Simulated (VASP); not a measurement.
# GaP in VASP: notebook, part 2 of 2

VASP 6.6.1. Earlier steps stand in the parts before.

## 5. Single point, PBE+D3(BJ) (layers slid over each other)

The input, INCAR:

```
SYSTEM = GaP
PREC = Accurate ; ENCUT = 400
EDIFF = 1E-6 ; ISMEAR = 0
SIGMA = 0.05 ; LREAL = .False.
LASPH = .True. ; NELM = 120
ALGO = Normal ; ISIF = 2
LWAVE = .False. ; LCHARG = .False.
LDIPOL = .True. ; IDIPOL = 3
DIPOL = 0.5 0.5 0.359 ; GGA = PE
IVDW = 12 ; NBANDS = 26
GGA_COMPAT = .False. ; NELMDL = -8
```

The input, KPOINTS:

```
Automatic mesh
0
Gamma
  9 9 1
  0 0 0
```

The input, POSCAR:

```
GaP
1.0
    3.8810980839      0.0000000000      0.0000000000
   -1.9405490420      3.3611295353      0.0000000000
    0.0000000000      0.0000000000     18.2908070583
Ga P
2 2
Direct
    0.3333333333      0.6666666667      0.2676428390
    0.3333333333      0.6666666667      0.4729592866
    0.6666666667      0.3333333333      0.2460252293
    0.6666666667      0.3333333333      0.4513416769
```

Potentials or basis: VASP PAW PBE potentials, release 64 (Ga_d, P).

The run is started by

```console
$ cat potpaw_PBE.64/Ga_d/POTCAR potpaw_PBE.64/P/POTCAR > POTCAR
$ mpirun -np 1 vasp_std > vasp.out
```

OUTCAR:

```text
SYSTEM = GaP
   PREC = Accurate
   ENCUT = 400
   EDIFF = 1E-6
   ISMEAR = 0
   LREAL = .False.
   LASPH = .True.
   NELM = 120
   ISIF = 2
   GGA = PE
   IVDW = 12
   NELMDL = -8
 IVDW          = 12

 ion  position               nearest neighbor table
   1  0.333  0.667  0.268-   3 2.28   3 2.28   3 2.28
   2  0.333  0.667  0.473-   4 2.28   4 2.28   4 2.28
   3  0.667  0.333  0.246-   1 2.28   1 2.28   1 2.28
   4  0.667  0.333  0.451-   2 2.28   2 2.28   2 2.28

  LATTYP: Found a hexagonal cell.
 ALAT       =     3.8810980839
 C/A-ratio  =     4.7127917571

  Lattice vectors:

 A1 = (   3.8810980839,   0.0000000000,   0.0000000000)
 A2 = (  -1.9405490420,   3.3611295353,   0.0000000000)
 A3 = (   0.0000000000,   0.0000000000,  18.2908070583)

Analysis of symmetry for initial positions (statically):
=====================================================================
 Subroutine PRICEL returns:
 Original cell was already a primitive cell.

 Routine SETGRP: Setting up the symmetry group for a
 hexagonal supercell.

 Subroutine GETGRP returns: Found  6 space group operations
[... 163 lines left out ...]
 fundamental gap:      0.5329953406
 Fermi energy:        -1.1547578537

 k-point     1 :       0.0000    0.0000    0.0000
  band No.  band energies     occupation
      1     -17.0527      2.00000
      2     -16.9214      2.00000
      3     -16.9214      2.00000
      4     -16.8597      2.00000
      5     -16.8597      2.00000
      6     -16.3372      2.00000
[... 337 lines left out ...]
     25       5.3748      0.00000
     26       5.5182      0.00000

------------------------ aborting loop because EDIFF is reached ----------------------------------------

 vacuum level on the upper side and lower side of the slab       (xc-potential included)        -0.723         0.686

 Edisp (eV)   -0.74850

 E8    (eV) :    -0.3287

  FORCE on cell =-STRESS in cart. coord.  units (eV):
  Direction    XX          YY          ZZ          XY          YZ          ZX
  --------------------------------------------------------------------------------------
  -------------------------------------------------------------------------------------
  Total      -0.49676    -0.49676     1.33421     0.00000     0.00000     0.00000
  in kB      -3.33571    -3.33571     8.95902     0.00000     0.00000     0.00000
  external pressure =        0.76 kB  Pullay stress =        0.00 kB

 VOLUME and BASIS-vectors are now :
 -----------------------------------------------------------------------------
  energy-cutoff  :      400.00
  volume of cell :      238.60
      direct lattice vectors                 reciprocal lattice vectors
     3.881098084  0.000000000  0.000000000     0.257659038  0.148759515  0.000000000
    -1.940549042  3.361129535  0.000000000     0.000000000  0.297519030  0.000000000
     0.000000000  0.000000000 18.290807058     0.000000000  0.000000000  0.054672273

 POSITION                                       TOTAL-FORCE (eV/Angst)
 -----------------------------------------------------------------------------------
     -0.00000      2.24075      4.89540        -0.000000      0.000000     -0.121367
     -0.00000      2.24075      8.65081         0.000000     -0.000000      0.205169
      1.94055      1.12038      4.50000        -0.000000      0.000000     -0.256732
      1.94055      1.12038      8.25540        -0.000000      0.000000      0.172929
 -----------------------------------------------------------------------------------
    total drift:                               -0.000004      0.000001     -0.000979

  FREE ENERGIE OF THE ION-ELECTRON SYSTEM (eV)
  ---------------------------------------------------
  free  energy   TOTEN  =       -17.0745365931 eV

  energy  without entropy=      -17.0745365931  energy(sigma->0) =      -17.07453659

 vacuum level on the upper side and lower side of the slab         2.565         4.051
```

stdout:

```text
POSCAR found type information on POSCAR GaP
 POSCAR found :  2 types and       4 ions
 scaLAPACK will be used
 LDA part: xc-table for (Slater+PW92), standard interpolation
 POSCAR, INCAR and KPOINTS ok, starting setup
 FFT: planning ... GRIDC
 FFT: planning ... GRID_SOFT
 FFT: planning ... GRID
 WAVECAR not read
 entering main loop
```

Run time: 62 s. Hardware: 1 thread of Intel Xeon 6975P-C (Granite Rapids), shared host; peak memory 0.3 GiB.

Results:

| Property | Result |
| --- | --- |
| Free energy | -17.0745 eV |
| Largest force | 0.257 eV/Å |
| Band gap on the k mesh | 0.53 eV |
| Dispersion energy per atom | -0.187 eV |

Forces on the atoms (eV/Å):
```
Ga   0.000  0.000 -0.121
Ga   0.000  0.000  0.205
P    0.000  0.000 -0.257
P    0.000  0.000  0.173
```

Caveat: the cell differs from its parent crystal (layers slid over each other).

## 6. Single point, PBE+D3(BJ) (layers slid over each other)

The input, INCAR:

```
  PREC = Accurate
  ENCUT = 400
  EDIFF = 1E-6
  ISMEAR = 0
  SIGMA = 0.05
  LREAL = False
  LASPH = True
  NELM = 120
  ALGO = Normal
  ISIF = 2
  LWAVE = False
  LCHARG = False
  LDIPOL = True
  IDIPOL = 3
  DIPOL = 0.5 0.5 0.374
  GGA = PE
  IVDW = 12
  NBANDS = 26
  GGA_COMPAT = False
  NELMDL = -8
```

The input, KPOINTS:

```
Automatic mesh
0
Gamma
  9 9 1
```

The input, POSCAR:

```
GaP
1.0
    3.8810980839      0.0000000000      0.0000000000
   -1.9405490420      3.3611295353      0.0000000000
    0.0000000000      0.0000000000     18.2908070583
Ga P
2 2
Direct
    0.3333333333      0.6666666667      0.2676428390
    0.3333333333      0.6666666667      0.5013888687
    0.6666666667      0.3333333333      0.2460252293
    0.6666666667      0.3333333333      0.4797712589
```

Potentials or basis: VASP PAW PBE potentials, release 64 (Ga_d, P).

The run is started by

```console
$ cat potpaw_PBE.64/Ga_d/POTCAR potpaw_PBE.64/P/POTCAR > POTCAR
$ mpirun -np 1 vasp_std > vasp.out
```

Run time: 56 s. Hardware: 1 thread of Intel Xeon 6975P-C (Granite Rapids), shared host; peak memory 0.31 GiB.

It converged, with:

```yaml
Free_energy: -17.1597 eV
Largest_force: 0.038 eV/Å
Band_gap_on_the_k_mesh: 0.85 eV (least direct gap 1.06 eV)
Dispersion_energy_per_atom: -0.171 eV
```

Forces on the atoms (eV/Å):
```
Ga   0.000  0.000  0.013
Ga   0.000  0.000  0.035
P    0.000  0.000 -0.038
P    0.000  0.000 -0.010
```

Levels at points of the mesh, in eV from the valence-band top:
```tsv
k point	band 15	band 16	band 17	band 18	band 19	band 20	band 21	band 22
(0.00, 0.00, 0.00)	-1.32	-1.32	-0.53	-0.53	0.85	1.68	2.95	3.99
```

Caveat: the cell differs from its parent crystal (layers slid over each other).

## 7. Single point, PBE+D3(BJ) (layers slid over each other)

The input, INCAR:

```
SYSTEM = GaP
PREC = Accurate
ENCUT = 400
EDIFF = 1E-6
ISMEAR = 0
SIGMA = 0.05
LREAL = .FALSE.
LASPH = .TRUE.
NELM = 120
ALGO = Normal
ISIF = 2
LWAVE = .FALSE.
LCHARG = .FALSE.
LDIPOL = .TRUE.
IDIPOL = 3
DIPOL = 0.5 0.5 0.392
GGA = PE
IVDW = 12
NBANDS = 26
GGA_COMPAT = .FALSE.
NELMDL = -8
```

The input, KPOINTS:

```
Automatic mesh
0
G
  9 9 1
  0 0 0
```

The input, POSCAR:

```
GaP
1.0
    3.8810980839      0.0000000000      0.0000000000
   -1.9405490420      3.3611295353      0.0000000000
    0.0000000000      0.0000000000     18.2908070583
Ga P
2 2
Direct
    0.3333333333      0.6666666667      0.2676428390
    0.3333333333      0.6666666667      0.5385660144
    0.6666666667      0.3333333333      0.2460252293
    0.6666666667      0.3333333333      0.5169484047
```

The run is started by

```console
$ cat potpaw_PBE.64/Ga_d/POTCAR potpaw_PBE.64/P/POTCAR > POTCAR
$ mpirun -np 1 vasp_std > vasp.out
```

It took 60 s on 1 thread of Intel Xeon 6975P-C (Granite Rapids), shared host; peak memory 0.3 GiB.

Results (log left out):

```
Free energy                : -17.1379 eV
Largest force              : 0.044 eV/Å
Band gap on the k mesh     : 0.95 eV (least direct gap 1.32 eV)
Dispersion energy per atom : -0.155 eV
```

Forces in eV/Å, atoms in the order of the input:
```
Ga   0.000  0.000  0.042
Ga   0.000  0.000 -0.012
P    0.000  0.000  0.014
P    0.000  0.000 -0.044
```

Levels at points of the mesh, in eV from the valence-band top:
```tsv
k point	band 16	band 17	band 18	band 19	band 20	band 21
(0.00, 0.00, 0.00)	-1.23	-0.44	-0.44	0.95	1.76	2.98
```

Caveat: the cell differs from its parent crystal (layers slid over each other).

## 8. Summary

```csv
cell,gap on the mesh (eV),largest force (eV/Å)
"as given, atomic positions A",0.75,0.21
"as given, atomic positions B",0.85,0.12
"as given, atomic positions C",0.95,0.04
"as given, atomic positions D",0.53,0.26
"as given, atomic positions E",0.85,0.04
"as given, atomic positions F",0.95,0.04
```

Alike in all rows: task single point; level PBE+D3(BJ); potentials or basis VASP PAW PBE potentials, release 64 (Ga_d, P); no spin polarisation; k mesh 9 × 9 × 1; cutoff (eV) 400; smearing gaussian 0.05 eV.

Total energies depend on the potentials used, so only differences within one code and one set of settings carry meaning.
